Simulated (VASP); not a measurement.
# Lu (Fm-3m) in VASP: single point with PBEsol

Aim: the single point of Lu with PBEsol.

All numbers are computed with VASP 6.6.1; they aren't measurements. Logs are shortened: lines on timing, memory, paths and dates and some standing lists are left out, and cuts for length are marked.

## Step 1: The cell of the first run

Symmetry: Fm-3m, No. 225, cubic system. The conventional cell has a = 4.801 Å, b = 4.801 Å, c = 4.801 Å, α = 90.00°, β = 90.00°, γ = 90.00°. Lu (site symmetry m-3m) has 12 Lu at 3.39 Å within 4.5 Å.

This isn't the form of Lu at room conditions, which is hcp.

## Step 2: Single point, PBEsol

INCAR

```
SYSTEM = Lu
ALGO = Normal
EDIFF = 1E-6
ENCUT = 600
GGA = PS
GGA_COMPAT = .False.
ISIF = 2
ISMEAR = -1
LASPH = .True.
LCHARG = .False.
LREAL = .False.
LWAVE = .False.
NBANDS = 18
NELM = 120
PREC = Accurate
SIGMA = 0.0555
```

KPOINTS

```
k-points
0
Gamma
  12 12 12
  0 0 0
```

POSCAR

```
Lu
1.0
    0.0000000000      2.4004150000      2.4004150000
    2.4004150000      0.0000000000      2.4004150000
    2.4004150000      2.4004150000      0.0000000000
Lu
1
Direct
    0.0000000000      0.0000000000      0.0000000000
```

Potentials or basis: VASP PAW PBE potentials, release 64 (Lu).

Run with:

```console
$ cat potpaw_PBE.64/Lu/POTCAR > POTCAR
$ mpirun -np 1 vasp_std > vasp.out
```

OUTCAR:

```text
SYSTEM = Lu
   EDIFF = 1E-6
   ENCUT = 600
   GGA = PS
   ISIF = 2
   ISMEAR = -1
   LASPH = .True.
   LREAL = .False.
   NELM = 120
   PREC = Accurate

 ion  position               nearest neighbor table
   1  0.000  0.000  0.000-

  LATTYP: Found a face centered cubic cell.
 ALAT       =     4.8008300000

  Lattice vectors:

 A1 = (   0.0000000000,   2.4004150000,   2.4004150000)
 A2 = (   2.4004150000,   0.0000000000,   2.4004150000)
 A3 = (   2.4004150000,   2.4004150000,   0.0000000000)

Analysis of symmetry for initial positions (statically):
=====================================================================
 Subroutine PRICEL returns:
 Original cell was already a primitive cell.

 Routine SETGRP: Setting up the symmetry group for a
 face centered cubic supercell.

 Subroutine GETGRP returns: Found 48 space group operations
 (whereof 48 operations were pure point group operations)
 out of a pool of 48 trial point group operations.

The static configuration has the point symmetry O_h .

Analysis of symmetry for dynamics (positions and initial velocities):
=====================================================================
 Subroutine PRICEL returns:
 Original cell was already a primitive cell.

 Routine SETGRP: Setting up the symmetry group for a
 face centered cubic supercell.

 Subroutine GETGRP returns: Found 48 space group operations
 (whereof 48 operations were pure point group operations)
 out of a pool of 48 trial point group operations.

The dynamic configuration has the point symmetry O_h .

 Subroutine INISYM returns: Found 48 space group operations
 (whereof 48 operations are pure point group operations),
 and found     1 'primitive' translations

----------------------------------------------------------------------------------------

                                     Primitive cell

  volume of cell :      27.6623

  direct lattice vectors                    reciprocal lattice vectors
     0.000000000  2.400415000  2.400415000    -0.208297315  0.208297315  0.208297315
     2.400415000  0.000000000  2.400415000     0.208297315 -0.208297315  0.208297315
     2.400415000  2.400415000  0.000000000     0.208297315  0.208297315 -0.208297315

  length of vectors
     3.394699448  3.394699448  3.394699448     0.360781533  0.360781533  0.360781533

  position of ions in fractional coordinates (direct lattice)
     0.000000000  0.000000000  0.000000000

[... 64 lines left out ...]
   NGXF,Y,Z  is equivalent  to a cutoff of  27.42, 27.42, 27.42 a.u.
 SYSTEM =  Lu
   PREC   = accura    normal or accurate (medium, high low for compatibility)
   ISTART =      0    job   : 0-new  1-cont  2-samecut
   ICHARG =      2    charge: 1-file 2-atom 10-const
   ISPIN  =      1    spin polarized calculation?
   LNONCOLLINEAR =      F non collinear calculations
   LSORBIT =      F    spin-orbit coupling
   LASPH  =      T    aspherical Exc in radial PAW
   ENCUT  =  600.0 eV  44.10 Ry    6.64 a.u.   6.78  6.78  6.78*2*pi/ulx,y,z
   NELM   =    120;   NELMIN=  2; NELMDL= -5     # of ELM steps
   EDIFF  = 0.1E-05   stopping-criterion for ELM
   LREAL  =      F    real-space projection
   EDIFFG = 0.1E-04   stopping-criterion for IOM
   NSW    =      0    number of steps for IOM
   IBRION =     -1    ionic relax: 0-MD 1-quasi-New 2-CG
   NFREE  =      0    steps in history (QN), initial steepest desc. (CG)
   ISIF   =      2    stress and relaxation
   ISYM   =      2    0-nonsym 1-usesym 2-fastsym
   POTIM  = 0.5000    time-step for ionic-motion
   TEBEG  =    0.0;   TEEND  =   0.0 temperature during run
   PSTRESS=    0.0 pullay stress
   NELECT =      25.0000    total number of electrons
   NUPDOWN=      -1.0000    fix difference up-down
   EMIN   =  10.00;   EMAX   =-10.00  energy-range for DOS
   EFERMI =   0.00;   METHOD = LEGACY
   ISMEAR =    -1;   SIGMA  =   0.06  broadening in eV -4-tet -1-fermi 0-gaus
   EFERMI_NEDOS =   21; number of points for ismear=-14 and -15
   IALGO  =     38    algorithm
   IMIX   =      4    mixing-type and parameters
     AMIX     =   0.40;   BMIX     =  1.00
     AMIX_MAG =   1.60;   BMIX_MAG =  1.00
  volume/ion in A,a.u.               =      27.66       186.67
  Fermi-wavevector in a.u.,A,eV,Ry     =   1.582797  2.991052 34.085938  2.505246
  Thomas-Fermi vector in A             =   2.682665
   LORBIT       =      0    0 simple, 1 ext, 2 COOP (PROOUT), +10 PAW based schemes
   GGA     = PS    functional components
   LHFCALC =     F    Hartree Fock is set to
   AEXX    =    0.0000 exact exchange contribution
   IVDW    =     0    specifies the selected vdW correction
   LEPSILON=     F    determine dielectric tensor
   LRPA    =     F    only Hartree local field effects (RPA)
 non-spin polarized calculation
  energy-cutoff  :      600.00
  volume of cell :       27.66
 maximum number of plane-waves:       941
   NGX = 13   NGY = 13   NGZ = 13

 number of electron      25.0000004 magnetization

 Free energy of the ion-electron system (eV)
  ---------------------------------------------------
  ext. energy  EPLUGINS =         0.00000000
  ---------------------------------------------------
  free energy    TOTEN  =        -4.92110994 eV

  energy without entropy =       -4.90645428  energy(sigma->0) =       -4.91378211

 E-fermi :   2.3340     XC(G=0): -11.0248

 val. band max:        2.3326621616   @ k =  -0.3333   0.2500   0.0000
 cond. band min:       2.3390850536   @ k =   0.3333   0.2500   0.0000
 fundamental gap:      0.0064228920
 Fermi energy:         2.3340436388

 k-point     1 :       0.0000    0.0000    0.0000
  band No.  band energies     occupation
      1     -53.7626      2.00000
      2     -24.1460      2.00000
      3     -24.1460      2.00000
      4     -24.1460      2.00000
      5      -3.8817      2.00000
      6      -2.5927      2.00000
[... 481 lines left out ...]
      5      -2.5605      2.00000
      6      -2.5460      2.00000
[... 10 lines left out ...]
     17       9.3274      0.00000
     18      10.6563      0.00000

 [... further k-points ...]
[... 5 lines left out ...]
  --------------------------------------------------------------------------------------
  -------------------------------------------------------------------------------------
  Total       -0.1001914     -0.1001914     -0.1001914     -0.0000000     -0.0000000     -0.0000000
  in kB       -5.8029903     -5.8029903     -5.8029903     -0.0000000     -0.0000000     -0.0000000
  external PRESSURE =      -5.8029903 kB  Pullay stress =       0.0000000 kB

 VOLUME and BASIS-vectors are now :
 -----------------------------------------------------------------------------
  energy-cutoff  :      600.00
  volume of cell :       27.66
      direct lattice vectors                 reciprocal lattice vectors
     0.000000000  2.400415000  2.400415000    -0.208297315  0.208297315  0.208297315
     2.400415000  0.000000000  2.400415000     0.208297315 -0.208297315  0.208297315
     2.400415000  2.400415000  0.000000000     0.208297315  0.208297315 -0.208297315

 POSITION                                       TOTAL-FORCE (eV/Angst)
 -----------------------------------------------------------------------------------
      0.00000      0.00000      0.00000         0.000000      0.000000      0.000000
 -----------------------------------------------------------------------------------
    total drift:                               -0.000000     -0.000000     -0.000000

  FREE ENERGIE OF THE ION-ELECTRON SYSTEM (eV)
  ---------------------------------------------------
  free  energy   TOTEN  =        -4.9211099395 eV

  energy  without entropy=       -4.9064542823  energy(sigma->0) =       -4.91378211
```

OSZICAR:

```text
N       E                     dE             d eps       ncg     rms          rms(c)
DAV:   1     0.906322508625E+02    0.90632E+02   -0.11138E+04  3248   0.507E+03
DAV:   2     0.162360270549E+01   -0.89009E+02   -0.87091E+02  2680   0.389E+02
DAV:   3    -0.476635343462E+01   -0.63900E+01   -0.63126E+01  2906   0.779E+01
DAV:   4    -0.501790727557E+01   -0.25155E+00   -0.24997E+00  3738   0.124E+01
DAV:   5    -0.502332213278E+01   -0.54149E-02   -0.54116E-02  3004   0.158E+00    0.338E+00
DAV:   6    -0.493824346445E+01    0.85079E-01   -0.27345E-01  4286   0.905E+00    0.146E+00
DAV:   7    -0.492274268202E+01    0.15501E-01   -0.27508E-02  3364   0.133E+00    0.369E-01
DAV:   8    -0.492098042330E+01    0.17623E-02   -0.62096E-03  4076   0.657E-01    0.102E-01
DAV:   9    -0.492112462230E+01   -0.14420E-03   -0.69099E-04  3020   0.348E-01    0.102E-01
DAV:  10    -0.492111015850E+01    0.14464E-04   -0.13924E-04  3402   0.139E-01    0.539E-03
DAV:  11    -0.492110993948E+01    0.21902E-06   -0.27959E-06  3088   0.162E-02
   1 F= -.49211099E+01 E0= -.49137821E+01  d E =-.146557E-01
```

Run time: 34 s. Hardware: 1 thread of Intel Xeon 8481C, shared host; peak memory 0.2 GiB.

Results:

```yaml
Free_energy: -4.9211 eV
Pressure: -0.6 GPa
Band_gap_on_the_k_mesh: zero (an odd number of electrons rules out a gap without spin polarisation)
```

Caveat: the PAW data sets were made with another functional, which shifts forces and pressure a little; spin-orbit coupling is left out, which moves the levels of the heavy elements.
